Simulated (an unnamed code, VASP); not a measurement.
## One calculation of HfO2, two programs

```
Hf O
1.0
     3.23213    0.00000    0.00000
    -1.61606    2.79911    0.00000
     0.00000    0.00000   29.27600
Hf O
1 2
Cartesian
  0.0000 0.0000 9.0000
  0.0000 1.8661 9.9596
  1.6161 0.9330 8.0404
```

Alike in both runs: task single point; functional r2SCAN; k mesh 12 × 12 × 1; no spin polarisation.

```csv
,VASP,unnamed code
version,VASP 6.6.1,unnamed code
potentials or method,"VASP PAW PBE potentials, release 64 (Hf_pv, O)","plane waves, PAW"
plane-wave cutoff (eV),520,500
occupations,"gaussian, width 0.01 eV",fixed
valence electrons in the cell,22,38
```

|  | VASP | unnamed code | unnamed code less VASP |
| --- | --- | --- | --- |
| gap on the k mesh at the Fermi level (eV) | 5.48 | 5.47 | -0.016 |
| rms of the force components (eV/Å) | 0.102 | 0.000 | -0.1017 |

VASP's potentials were made for PBE, not for r2SCAN. Atom by atom the forces differ by 0.102 eV/Å (rms over components). VASP's potentials hold 22 valence electrons a cell and the unnamed code's 38, so a difference there can come from the potentials and not from the codes.

Neither program's run includes spin-orbit coupling.

Run times:

|  | VASP | unnamed code |
| --- | --- | --- |
| wall time | not given | 11 s |
| run on | 1 core | 2 threads |
| processor | Intel Xeon 6975P-C (Granite Rapids) | Arm Neoverse V2 |
| launch command | `mpirun -np 1 vasp_std > vasp.out` | `dft run input.yaml --threads 2 --pin off --max-ram 2764MiB --backend cpu --events-out ev --progress --plain --runs-dir out` |

Each time is that of a single run on a shared host, so it is rough. A run may also have computed things that aren't shown. The unnamed code was a development build.
